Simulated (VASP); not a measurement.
# In2Bi (P6/mmm) in VASP: further runs

In2Bi is run at these levels: LDA; tasks: single point.

All numbers are computed with VASP 6.6.1; they aren't measurements. Logs are shortened: lines on timing, memory, paths and dates and some standing lists are left out, and cuts for length are marked.

### Step 1. The cell of the first run

Symmetry: P6/mmm, No. 191, hexagonal system. Conventional cell: a = 5.686 Å, b = 5.686 Å, c = 3.352 Å, α = 90.00°, β = 90.00°, γ = 120.00°. Within 4.3 Å of In (site symmetry -6m2) lie 5 In at 3.28 to 3.35 Å and 6 Bi at 3.69 Å. Within 4.4 Å of Bi (site symmetry 6/mmm) lie 2 Bi at 3.35 Å and 12 In at 3.69 Å.

### Step 2. Single point, LDA

The input, INCAR:

```
  PREC = Accurate
  ENCUT = 520
  EDIFF = 1E-6
  ISMEAR = 1
  SIGMA = 0.1
  LREAL = F
  LASPH = T
  NELM = 60
  ALGO = Normal
  ISIF = 2
  LWAVE = F
  LCHARG = F
  GGA = CA
  NBANDS = 28
```

The input, KPOINTS:

```
regular mesh
0
Gamma
  6 6 9
```

The input, POSCAR:

```
In2Bi
1.0
    5.6861560621      0.0000000000      0.0000000000
   -2.8430780310      4.9243555996      0.0000000000
    0.0000000000      0.0000000000      3.3519416374
In Bi
2 1
Direct
    0.6666666667      0.3333333333      0.5000000000
    0.3333333333      0.6666666667      0.5000000000
    0.0000000000      0.0000000000      0.0000000000
```

Potentials or basis: VASP PAW LDA potentials, release 64 (In_d, Bi_d).

Command:

```bash
$ cat potpaw_LDA.64/In_d/POTCAR potpaw_LDA.64/Bi_d/POTCAR > POTCAR
$ mpirun -np 1 vasp_std > vasp.out
```

OUTCAR:

```text
PREC = Accurate
   ENCUT = 520
   EDIFF = 1E-6
   ISMEAR = 1
   LREAL = F
   LASPH = T
   NELM = 60
   ISIF = 2
   GGA = CA

 ion  position               nearest neighbor table
   1  0.667  0.333  0.500-   2 3.28   2 3.28   2 3.28   3 3.69   3 3.69   3 3.69   3 3.69   3 3.69
                             3 3.69
   2  0.333  0.667  0.500-   1 3.28   1 3.28   1 3.28   3 3.69   3 3.69   3 3.69   3 3.69   3 3.69
                             3 3.69
   3  0.000  0.000  0.000-   1 3.69   2 3.69   1 3.69   2 3.69   2 3.69   2 3.69   1 3.69   1 3.69
                             1 3.69   1 3.69   2 3.69   2 3.69

  LATTYP: Found a hexagonal cell.
 ALAT       =     5.6861560621
 C/A-ratio  =     0.5894916708

  Lattice vectors:

 A1 = (   5.6861560621,   0.0000000000,   0.0000000000)
 A2 = (  -2.8430780310,   4.9243555996,   0.0000000000)
 A3 = (   0.0000000000,   0.0000000000,   3.3519416374)

Analysis of symmetry for initial positions (statically):
=====================================================================
 Subroutine PRICEL returns:
 Original cell was already a primitive cell.

 Routine SETGRP: Setting up the symmetry group for a
 hexagonal supercell.

 Subroutine GETGRP returns: Found 24 space group operations
 (whereof 24 operations were pure point group operations)
 out of a pool of 24 trial point group operations.

The static configuration has the point symmetry D_6h.

Analysis of symmetry for dynamics (positions and initial velocities):
=====================================================================
 Subroutine PRICEL returns:
 Original cell was already a primitive cell.

 Routine SETGRP: Setting up the symmetry group for a
 hexagonal supercell.

 Subroutine GETGRP returns: Found 24 space group operations
 (whereof 24 operations were pure point group operations)
 out of a pool of 24 trial point group operations.

The dynamic configuration has the point symmetry D_6h.

 Subroutine INISYM returns: Found 24 space group operations
 (whereof 24 operations are pure point group operations),
 and found     1 'primitive' translations

----------------------------------------------------------------------------------------

                                     Primitive cell

  volume of cell :      93.8566

  direct lattice vectors                    reciprocal lattice vectors
     5.686156062  0.000000000  0.000000000     0.175865732  0.101536128  0.000000000
    -2.843078031  4.924355600  0.000000000     0.000000000  0.203072256  0.000000000
     0.000000000  0.000000000  3.351941637     0.000000000  0.000000000  0.298334550

  length of vectors
     5.686156062  5.686156062  3.351941637     0.203072256  0.203072256  0.298334550

  position of ions in fractional coordinates (direct lattice)
     0.666666667  0.333333333  0.500000000
     0.333333333  0.666666667  0.500000000
     0.000000000  0.000000000  0.000000000

  ion indices of the primitive-cell ions
   primitive index   ion index
                 1           1
                 2           2
                 3           3

----------------------------------------------------------------------------------------

 KPOINTS: regular mesh

Automatic generation of k-mesh.
 Grid dimensions read from file:
 generate k-points for:    6    6    9

 Generating k-lattice:

  Cartesian coordinates                     Fractional coordinates (reciprocal lattice)
     0.029310955  0.016922688  0.000000000     0.166666667 -0.000000000  0.000000000
     0.000000000  0.033845376  0.000000000     0.000000000  0.166666667  0.000000000
     0.000000000  0.000000000  0.033148283     0.000000000  0.000000000  0.111111111

  Length of vectors
     0.033845376  0.033845376  0.033148283

  Shift w.r.t. Gamma in fractional coordinates (k-lattice)
     0.000000000  0.000000000  0.000000000

 Subroutine IBZKPT returns following result:
 ===========================================

 Found     35 irreducible k-points:

 Following reciprocal coordinates:
            Coordinates               Weight
  0.000000  0.000000  0.000000      1.000000
  0.166667  0.000000  0.000000      6.000000
  0.333333  0.000000  0.000000      6.000000
  0.500000  0.000000  0.000000      3.000000
  0.166667  0.166667  0.000000      6.000000
  0.333333  0.166667  0.000000     12.000000
[... 16 lines left out ...]
  0.166667  0.000000  0.333333     12.000000
  0.333333  0.000000  0.333333     12.000000
 [... further k-points ...]
   k-points           NKPTS =     35   k-points in BZ     NKDIM =     35   number of bands    NBANDS=     28
   number of dos      NEDOS =    301   number of ions     NIONS =      3
   total plane-waves  NPLWV =  49392
   dimension x,y,z NGX =    42 NGY =   42 NGZ =   28
   dimension x,y,z NGXF=    84 NGYF=   84 NGZF=   56
   ions per type =               2   1
   NGX,Y,Z   is equivalent  to a cutoff of  12.28, 12.28, 13.89 a.u.
   NGXF,Y,Z  is equivalent  to a cutoff of  24.56, 24.56, 27.77 a.u.
 SYSTEM =  unknown system
   PREC   = accura    normal or accurate (medium, high low for compatibility)
   ISTART =      0    job   : 0-new  1-cont  2-samecut
   ICHARG =      2    charge: 1-file 2-atom 10-const
   ISPIN  =      1    spin polarized calculation?
   LNONCOLLINEAR =      F non collinear calculations
   LSORBIT =      F    spin-orbit coupling
   LASPH  =      T    aspherical Exc in radial PAW
   ENCUT  =  520.0 eV  38.22 Ry    6.18 a.u.  10.57 10.57  6.23*2*pi/ulx,y,z
   NELM   =     60;   NELMIN=  2; NELMDL= -5     # of ELM steps
   EDIFF  = 0.1E-05   stopping-criterion for ELM
   LREAL  =      F    real-space projection
   EDIFFG = 0.1E-04   stopping-criterion for IOM
   NSW    =      0    number of steps for IOM
   IBRION =     -1    ionic relax: 0-MD 1-quasi-New 2-CG
   NFREE  =      0    steps in history (QN), initial steepest desc. (CG)
   ISIF   =      2    stress and relaxation
   ISYM   =      2    0-nonsym 1-usesym 2-fastsym
   POTIM  = 0.5000    time-step for ionic-motion
   TEBEG  =    0.0;   TEEND  =   0.0 temperature during run
   PSTRESS=    0.0 pullay stress
   NELECT =      41.0000    total number of electrons
   NUPDOWN=      -1.0000    fix difference up-down
   EMIN   =  10.00;   EMAX   =-10.00  energy-range for DOS
   EFERMI =   0.00;   METHOD = LEGACY
   ISMEAR =     1;   SIGMA  =   0.10  broadening in eV -4-tet -1-fermi 0-gaus
   EFERMI_NEDOS =   21; number of points for ismear=-14 and -15
   IALGO  =     38    algorithm
   IMIX   =      4    mixing-type and parameters
     AMIX     =   0.40;   BMIX     =  1.00
     AMIX_MAG =   1.60;   BMIX_MAG =  1.00
  volume/ion in A,a.u.               =      31.29       211.13
  Fermi-wavevector in a.u.,A,eV,Ry     =   1.242171  2.347362 20.993623  1.542988
  Thomas-Fermi vector in A             =   2.376537
   LORBIT       =      0    0 simple, 1 ext, 2 COOP (PROOUT), +10 PAW based schemes
   GGA     = CA    functional components
   LHFCALC =     F    Hartree Fock is set to
   AEXX    =    0.0000 exact exchange contribution
   IVDW    =     0    specifies the selected vdW correction
   LEPSILON=     F    determine dielectric tensor
   LRPA    =     F    only Hartree local field effects (RPA)
 non-spin polarized calculation
 Methfessel and Paxton  Order N= 1 SIGMA  =   0.10
  energy-cutoff  :      520.00
  volume of cell :       93.86
 maximum number of plane-waves:      2557
   NGX = 21   NGY = 21   NGZ = 13

 number of electron      41.0000004 magnetization

 Free energy of the ion-electron system (eV)
  ---------------------------------------------------
  ext. energy  EPLUGINS =         0.00000000
  ---------------------------------------------------
  free energy    TOTEN  =       -10.58385840 eV

  energy without entropy =      -10.58464449  energy(sigma->0) =      -10.58412043

 E-fermi :   5.9437     XC(G=0):  -9.9685

 val. band max:        5.9194978594   @ k =   0.1667   0.0000   0.2222
 cond. band min:       5.9978021011   @ k =   0.5000   0.0000   0.4444
 fundamental gap:      0.0783042418
 Fermi energy:         5.9437153584

 k-point     1 :       0.0000    0.0000    0.0000
  band No.  band energies     occupation
      1     -16.6764      2.00000
      2     -16.5299      2.00000
      3     -16.5299      2.00000
      4     -16.5138      2.00000
      5     -16.5138      2.00000
      6      -8.5684      2.00000
[... 20 lines left out ...]
     27      13.6096      0.00000
     28      15.5890      0.00000

 k-point     2 :       0.1667    0.0000    0.0000
  band No.  band energies     occupation
      1     -16.6763      2.00000
      2     -16.5300      2.00000
      3     -16.5298      2.00000
      4     -16.5138      2.00000
      5     -16.5138      2.00000
      6      -8.5632      2.00000
[... 20 lines left out ...]
     27      13.5678      0.00000
     28      15.1298      0.00000

 k-point     3 :       0.3333    0.0000    0.0000
  band No.  band energies     occupation
      1     -16.6762      2.00000
      2     -16.5301      2.00000
      3     -16.5295      2.00000
      4     -16.5139      2.00000
      5     -16.5138      2.00000
      6      -8.5502      2.00000
[... 20 lines left out ...]
     27      13.9271      0.00000
     28      14.3811      0.00000

 k-point     4 :       0.5000    0.0000    0.0000
  band No.  band energies     occupation
      1     -16.6761      2.00000
      2     -16.5301      2.00000
      3     -16.5293      2.00000
      4     -16.5139      2.00000
      5     -16.5138      2.00000
      6      -8.5361      2.00000
[... 578 lines left out ...]
     27      10.5331      0.00000
     28      12.3926      0.00000

 k-point    23 :       0.1667    0.0000    0.3333
  band No.  band energies     occupation
      1     -16.5678      2.00000
      2     -16.5677      2.00000
      3     -16.5244      2.00000
      4     -16.5243      2.00000
      5     -16.5098      2.00000
      6      -8.4105      2.00000
[... 20 lines left out ...]
     27      10.8867      0.00000
     28      12.8972      0.00000

 k-point    24 :       0.3333    0.0000    0.3333
  band No.  band energies     occupation
      1     -16.5679      2.00000
      2     -16.5677      2.00000
      3     -16.5243      2.00000
      4     -16.5239      2.00000
      5     -16.5096      2.00000
      6      -8.4377      2.00000
[... 20 lines left out ...]
     27      11.2442      0.00000
     28      13.4056      0.00000

 [... further k-points ...]

------------------------ aborting loop because EDIFF is reached ----------------------------------------

  FORCE on cell =-STRESS in cart. coord.  units (eV):
  Direction    XX          YY          ZZ          XY          YZ          ZX
  --------------------------------------------------------------------------------------
  -------------------------------------------------------------------------------------
  Total       -3.1033423     -3.1033423     -2.2541450     -0.0000000      0.0000000     -0.0000000
  in kB      -52.9755701    -52.9755701    -38.4793557     -0.0000000      0.0000000     -0.0000000
  external PRESSURE =     -48.1434986 kB  Pullay stress =       0.0000000 kB

 VOLUME and BASIS-vectors are now :
 -----------------------------------------------------------------------------
  energy-cutoff  :      520.00
  volume of cell :       93.86
      direct lattice vectors                 reciprocal lattice vectors
     5.686156062  0.000000000  0.000000000     0.175865732  0.101536128  0.000000000
    -2.843078031  4.924355600  0.000000000     0.000000000  0.203072256  0.000000000
     0.000000000  0.000000000  3.351941637     0.000000000  0.000000000  0.298334550

 POSITION                                       TOTAL-FORCE (eV/Angst)
 -----------------------------------------------------------------------------------
      2.84308      1.64145      1.67597        -0.000000      0.000000      0.000000
     -0.00000      3.28290      1.67597         0.000000      0.000000      0.000000
      0.00000      0.00000      0.00000         0.000000      0.000000      0.000000
 -----------------------------------------------------------------------------------
    total drift:                                0.000000      0.000000     -0.000000

  FREE ENERGIE OF THE ION-ELECTRON SYSTEM (eV)
  ---------------------------------------------------
  free  energy   TOTEN  =       -10.5838584000 eV

  energy  without entropy=      -10.5846444888  energy(sigma->0) =      -10.58412043
```

Run time: 47 s. Hardware: 1 thread of Oxide Virtual Turin-like, shared host; peak memory 0.19 GiB.

What came out:

| Quantity | Value |
| --- | --- |
| Free energy | -10.5839 eV |
| Pressure | -4.8 GPa |
| Band gap on the k mesh | zero (an odd number of electrons rules out a gap without spin polarisation) |

Levels at points of the mesh, in eV from the Fermi level:
| k point | band 19 | band 20 | band 21 | band 22 | band 23 | band 24 |
| --- | --- | --- | --- | --- | --- | --- |
| (0.00, 0.00, 0.00) | -2.14 | -2.14 | -0.89 | -0.89 | 3.43 | 7.44 |
| (0.50, 0.00, 0.00) | -3.37 | 0.97 | 1.62 | 2.75 | 3.96 | 4.11 |

Caveat: the cell stands under tension; spin-orbit coupling is left out, which moves the levels of the heavy elements.

(Part 1 of 2 ends here.)

The gap in the log of VASP goes by the Fermi energy; the results here count the filled bands.